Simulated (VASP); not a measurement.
## MgSe: single point with r2SCAN

MgSe:

```xyz
2
Lattice="0.0000 2.9689 2.9689 2.9689 0.0000 2.9689 2.9689 2.9689 0.0000" Properties=species:S:1:pos:R:3 pbc="T T T"
Mg    0.0000    0.0000    0.0000
Se    1.4845    1.4845    1.4845
```

```json
{
 "Program": "VASP 6.6.1",
 "Task": "single point",
 "Functional": "r2SCAN",
 "Potentials or basis": "VASP PAW PBE potentials, release 64 (Mg, Se)",
 "Cutoff": "660 eV",
 "k mesh": "4 × 4 × 4",
 "Occupations": "gaussian, width 0.01 eV",
 "Spin": "no spin polarisation",
 "Dipole correction": "no",
 "Further INCAR settings": "ALGO = Normal; EDIFF = 1e-06; NBANDS = 11"
}
```

The pressure is 0.1 GPa and the band gap on the k mesh is 3.33 eV, direct.

Levels at points of the mesh, in eV from the valence-band top:
```
           k point  band 2  band 3  band 4  band 5  band 6  band 7
(0.00, 0.00, 0.00)    0.00    0.00    0.00    3.33    7.77    7.77
(0.50, 0.00, 0.00)   -3.23   -0.37   -0.37    4.91    7.52    7.52
(0.50, 0.50, 0.00)   -2.94   -1.13   -1.13    3.87    5.50   11.68
```

Run time: 2.2 min on 1 thread of Intel Xeon 8259CL, with other jobs on the host, peak memory 0.22 GiB.

Caveat: the k points lie up to 0.46 Å⁻¹ apart; the PAW data sets were made with another functional, which shifts forces and pressure a little. r2SCAN opens gaps a little over a GGA but as a rule still falls short of measured ones.
